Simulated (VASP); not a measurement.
# Co (P6_3/mmc) in VASP: further runs

The runs below take Co through single point, with PBE.

Everything below comes from runs of VASP 6.6.1. Logs are shortened: lines on timing, memory, paths and dates and some standing lists are left out, and cuts for length are marked.

## (1) The cell of the first run

It takes space group P6_3/mmc (No. 194, hexagonal). The conventional cell has a = 2.458 Å, b = 2.458 Å, c = 3.961 Å, α = 90.00°, β = 90.00°, γ = 120.00°. Within 3.2 Å of Co (site symmetry -6m2) lie 12 Co at 2.44 to 2.46 Å.

## (2) Single point, PBE

Contents of INCAR:

```
  ALGO = Normal
  EDIFF = 1E-6
  ENCUT = 520
  GGA = PE
  ISIF = 2
  ISMEAR = -1
  LASPH = T
  LCHARG = F
  LREAL = F
  LWAVE = F
  NBANDS = 16
  NELM = 60
  PREC = Accurate
  SIGMA = 0.1
```

Contents of KPOINTS:

```
k-points
0
Gamma
  12 12 7
```

Contents of POSCAR:

```
Co
1.0
    2.4583936733      0.0000000000      0.0000000000
   -1.2291968366      2.1290313736      0.0000000000
    0.0000000000      0.0000000000      3.9606917934
Co
2
Direct
    0.3333333333      0.6666666667      0.2500000000
    0.6666666667      0.3333333333      0.7500000000
```

Potentials or basis: VASP PAW PBE potentials, release 64 (Co).

On the command line:

```
> cat potpaw_PBE.64/Co/POTCAR > POTCAR
> mpirun -np 1 vasp_std > vasp.out
```

OUTCAR:

```text
EDIFF = 1E-6
   ENCUT = 520
   GGA = PE
   ISIF = 2
   ISMEAR = -1
   LASPH = T
   LREAL = F
   NELM = 60
   PREC = Accurate

 ion  position               nearest neighbor table
   1  0.333  0.667  0.250-   2 2.44   2 2.44   2 2.44   2 2.44   2 2.44   2 2.44
   2  0.667  0.333  0.750-   1 2.44   1 2.44   1 2.44   1 2.44   1 2.44   1 2.44

  LATTYP: Found a hexagonal cell.
 ALAT       =     2.4583936733
 C/A-ratio  =     1.6110893208

  Lattice vectors:

 A1 = (   2.4583936733,   0.0000000000,   0.0000000000)
 A2 = (  -1.2291968366,   2.1290313736,   0.0000000000)
 A3 = (   0.0000000000,   0.0000000000,   3.9606917934)

Analysis of symmetry for initial positions (statically):
=====================================================================
 Subroutine PRICEL returns:
 Original cell was already a primitive cell.

 Routine SETGRP: Setting up the symmetry group for a
 hexagonal supercell.

 Subroutine GETGRP returns: Found 24 space group operations
 (whereof 12 operations were pure point group operations)
 out of a pool of 24 trial point group operations.

The static configuration has the point symmetry D_3d.
 The point group associated with its full space group is D_6h.

Analysis of symmetry for dynamics (positions and initial velocities):
=====================================================================
 Subroutine PRICEL returns:
 Original cell was already a primitive cell.

 Routine SETGRP: Setting up the symmetry group for a
 hexagonal supercell.

 Subroutine GETGRP returns: Found 24 space group operations
 (whereof 12 operations were pure point group operations)
 out of a pool of 24 trial point group operations.

The dynamic configuration has the point symmetry D_3d.
 The point group associated with its full space group is D_6h.

 Subroutine INISYM returns: Found 24 space group operations
 (whereof 12 operations are pure point group operations),
 and found     1 'primitive' translations

----------------------------------------------------------------------------------------

                                     Primitive cell

  volume of cell :      20.7302

  direct lattice vectors                    reciprocal lattice vectors
     2.458393673  0.000000000  0.000000000     0.406769677  0.234848582  0.000000000
    -1.229196837  2.129031374  0.000000000     0.000000000  0.469697165  0.000000000
     0.000000000  0.000000000  3.960691793     0.000000000  0.000000000  0.252481145

  length of vectors
     2.458393673  2.458393673  3.960691793     0.469697165  0.469697165  0.252481145

  position of ions in fractional coordinates (direct lattice)
     0.333333333  0.666666667  0.250000000
     0.666666667  0.333333333  0.750000000

  ion indices of the primitive-cell ions
   primitive index   ion index
                 1           1
                 2           2

----------------------------------------------------------------------------------------

 KPOINTS: k-points

Automatic generation of k-mesh.
 Grid dimensions read from file:
 generate k-points for:   12   12    7

 Generating k-lattice:

  Cartesian coordinates                     Fractional coordinates (reciprocal lattice)
     0.033897473  0.019570715  0.000000000     0.083333333  0.000000000  0.000000000
     0.000000000  0.039141430  0.000000000     0.000000000  0.083333333  0.000000000
     0.000000000  0.000000000  0.036068735     0.000000000  0.000000000  0.142857143

  Length of vectors
     0.039141430  0.039141430  0.036068735

  Shift w.r.t. Gamma in fractional coordinates (k-lattice)
     0.000000000  0.000000000  0.000000000

 Subroutine IBZKPT returns following result:
 ===========================================

 Found     76 irreducible k-points:

 Following reciprocal coordinates:
            Coordinates               Weight
  0.000000  0.000000  0.000000      1.000000
  0.083333  0.000000  0.000000      6.000000
  0.166667 -0.000000  0.000000      6.000000
  0.250000 -0.000000  0.000000      6.000000
  0.333333  0.000000  0.000000      6.000000
  0.416667 -0.000000  0.000000      6.000000
[... 16 lines left out ...]
  0.250000 -0.000000  0.142857     12.000000
  0.333333  0.000000  0.142857     12.000000
 [... further k-points ...]
   k-points           NKPTS =     76   k-points in BZ     NKDIM =     76   number of bands    NBANDS=     16
   number of dos      NEDOS =    301   number of ions     NIONS =      2
   total plane-waves  NPLWV =   9720
   dimension x,y,z NGX =    18 NGY =   18 NGZ =   30
   dimension x,y,z NGXF=    36 NGYF=   36 NGZF=   60
   ions per type =               2
   NGX,Y,Z   is equivalent  to a cutoff of  12.17, 12.17, 12.59 a.u.
   NGXF,Y,Z  is equivalent  to a cutoff of  24.34, 24.34, 25.18 a.u.
 SYSTEM =  unknown system
   PREC   = accura    normal or accurate (medium, high low for compatibility)
   ISTART =      0    job   : 0-new  1-cont  2-samecut
   ICHARG =      2    charge: 1-file 2-atom 10-const
   ISPIN  =      1    spin polarized calculation?
   LNONCOLLINEAR =      F non collinear calculations
   LSORBIT =      F    spin-orbit coupling
   LASPH  =      T    aspherical Exc in radial PAW
   ENCUT  =  520.0 eV  38.22 Ry    6.18 a.u.   4.57  4.57  7.36*2*pi/ulx,y,z
   NELM   =     60;   NELMIN=  2; NELMDL= -5     # of ELM steps
   EDIFF  = 0.1E-05   stopping-criterion for ELM
   LREAL  =      F    real-space projection
   EDIFFG = 0.1E-04   stopping-criterion for IOM
   NSW    =      0    number of steps for IOM
   IBRION =     -1    ionic relax: 0-MD 1-quasi-New 2-CG
   NFREE  =      0    steps in history (QN), initial steepest desc. (CG)
   ISIF   =      2    stress and relaxation
   ISYM   =      2    0-nonsym 1-usesym 2-fastsym
   POTIM  = 0.5000    time-step for ionic-motion
   TEBEG  =    0.0;   TEEND  =   0.0 temperature during run
   PSTRESS=    0.0 pullay stress
   NELECT =      18.0000    total number of electrons
   NUPDOWN=      -1.0000    fix difference up-down
   EMIN   =  10.00;   EMAX   =-10.00  energy-range for DOS
   EFERMI =   0.00;   METHOD = LEGACY
   ISMEAR =    -1;   SIGMA  =   0.10  broadening in eV -4-tet -1-fermi 0-gaus
   EFERMI_NEDOS =   21; number of points for ismear=-14 and -15
   IALGO  =     38    algorithm
   IMIX   =      4    mixing-type and parameters
     AMIX     =   0.40;   BMIX     =  1.00
     AMIX_MAG =   1.60;   BMIX_MAG =  1.00
  volume/ion in A,a.u.               =      10.37        69.95
  Fermi-wavevector in a.u.,A,eV,Ry     =   1.561819  2.951411 33.188418  2.439280
  Thomas-Fermi vector in A             =   2.664829
   LORBIT       =      0    0 simple, 1 ext, 2 COOP (PROOUT), +10 PAW based schemes
   GGA     = PE    functional components
   LHFCALC =     F    Hartree Fock is set to
   AEXX    =    0.0000 exact exchange contribution
   IVDW    =     0    specifies the selected vdW correction
   LEPSILON=     F    determine dielectric tensor
   LRPA    =     F    only Hartree local field effects (RPA)
 non-spin polarized calculation
  energy-cutoff  :      520.00
  volume of cell :       20.73
 maximum number of plane-waves:       576
   NGX =  9   NGY =  9   NGZ = 15

 number of electron      17.9999975 magnetization

 Free energy of the ion-electron system (eV)
  ---------------------------------------------------
  ext. energy  EPLUGINS =         0.00000000
  ---------------------------------------------------
  free energy    TOTEN  =       -13.72990054 eV

  energy without entropy =      -13.55089493  energy(sigma->0) =      -13.64039773

 E-fermi :  10.8505     XC(G=0): -13.6923

 val. band max:       10.8480925985   @ k =   0.1667   0.1667   0.4286
 cond. band min:      10.8572932492   @ k =   0.1667   0.0833   0.4286
 fundamental gap:      0.0092006507
 Fermi energy:        10.8504854346

 k-point     1 :       0.0000    0.0000    0.0000
  band No.  band energies     occupation
      1       1.7299      2.00000
      2       5.9914      2.00000
      3       8.9595      2.00000
      4       8.9814      2.00000
      5       8.9814      2.00000
      6       9.3461      2.00000
[... 8 lines left out ...]
     15      36.3753      0.00000
     16      36.4280      0.00000

 k-point     2 :       0.0833    0.0000    0.0000
  band No.  band energies     occupation
      1       1.9815      2.00000
      2       6.1510      2.00000
      3       8.7067      2.00000
      4       9.1071      2.00000
      5       9.1852      2.00000
      6       9.2896      2.00000
[... 8 lines left out ...]
     15      33.9317      0.00000
     16      34.1573      0.00000

 k-point     3 :       0.1667   -0.0000    0.0000
  band No.  band energies     occupation
      1       2.7103      2.00000
      2       6.5512      2.00000
      3       8.3784      2.00000
      4       8.5631      2.00000
      5       9.0855      2.00000
      6       9.4357      2.00000
[... 8 lines left out ...]
     15      31.6789      0.00000
     16      32.9642      0.00000

 k-point     4 :       0.2500   -0.0000    0.0000
  band No.  band energies     occupation
      1       3.8215      2.00000
      2       6.8997      2.00000
      3       7.7853      2.00000
      4       8.1372      2.00000
      5       8.9631      2.00000
      6       9.1962      2.00000
[... 8 lines left out ...]
     15      29.5157      0.00000
     16      31.5332      0.00000
[... 324 lines left out ...]
 k-point    22 :       0.1667   -0.0000    0.1429
  band No.  band energies     occupation
      1       2.9096      2.00000
      2       6.5232      2.00000
      3       8.3265      2.00000
      4       8.4070      2.00000
      5       8.9949      2.00000
      6       9.2622      2.00000
[... 8 lines left out ...]
     15      31.9225      0.00000
     16      32.5645      0.00000

 k-point    23 :       0.2500   -0.0000    0.1429
  band No.  band energies     occupation
      1       3.9912      2.00000
      2       6.9214      2.00000
      3       7.6551      2.00000
      4       8.1830      2.00000
      5       8.8321      2.00000
      6       9.2257      2.00000
[... 8 lines left out ...]
     15      29.7972      0.00000
     16      30.0516      0.00000

 k-point    24 :       0.3333    0.0000    0.1429
  band No.  band energies     occupation
      1       5.1769      2.00000
      2       6.8771      2.00000
      3       7.2402      2.00000
      4       8.0968      2.00000
      5       8.9693      2.00000
      6       9.0570      2.00000
[... 8 lines left out ...]
     15      27.1127      0.00000
     16      28.0982      0.00000

 [... further k-points ...]
[... 5 lines left out ...]
  --------------------------------------------------------------------------------------
  -------------------------------------------------------------------------------------
  Total       -0.0662778     -0.0662778     -0.0726075     -0.0000000      0.0000000      0.0000000
  in kB       -5.1224113     -5.1224113     -5.6116100     -0.0000000      0.0000000      0.0000000
  external PRESSURE =      -5.2854775 kB  Pullay stress =       0.0000000 kB

 VOLUME and BASIS-vectors are now :
 -----------------------------------------------------------------------------
  energy-cutoff  :      520.00
  volume of cell :       20.73
      direct lattice vectors                 reciprocal lattice vectors
     2.458393673  0.000000000  0.000000000     0.406769677  0.234848582  0.000000000
    -1.229196837  2.129031374  0.000000000     0.000000000  0.469697165  0.000000000
     0.000000000  0.000000000  3.960691793     0.000000000  0.000000000  0.252481145

 POSITION                                       TOTAL-FORCE (eV/Angst)
 -----------------------------------------------------------------------------------
     -0.00000      1.41935      0.99017         0.000000     -0.000000      0.000000
      1.22920      0.70968      2.97052        -0.000000      0.000000      0.000000
 -----------------------------------------------------------------------------------
    total drift:                               -0.000000     -0.000000     -0.000000

  FREE ENERGIE OF THE ION-ELECTRON SYSTEM (eV)
  ---------------------------------------------------
  free  energy   TOTEN  =       -13.7299005388 eV

  energy  without entropy=      -13.5508949304  energy(sigma->0) =      -13.64039773
```

Wall time 25 s (1 thread of Intel Xeon 8259CL, shared host); peak memory 0.14 GiB.

Results:

| Property | Result |
| --- | --- |
| Free energy | -13.7299 eV |
| Pressure | -0.5 GPa |
| Band gap on the k mesh | zero (band 9 reaches 11.23 eV, above the bottom of band 10 at 9.73 eV) |

Levels at points of the mesh, in eV from the Fermi level:
```csv
k point,band 5,band 6,band 7,band 8,band 9,band 10,band 11,band 12,band 13,band 14
"(0.00, 0.00, 0.00)",-1.87,-1.50,-1.50,-1.13,-1.13,-0.03,0.11,0.11,7.31,22.25
"(0.50, 0.00, 0.00)",-2.07,-1.85,-1.46,0.26,0.38,0.43,1.98,4.01,10.31,11.02
```

Caveat: the run has no spin polarisation.

(Continued in part 2 of 2.)
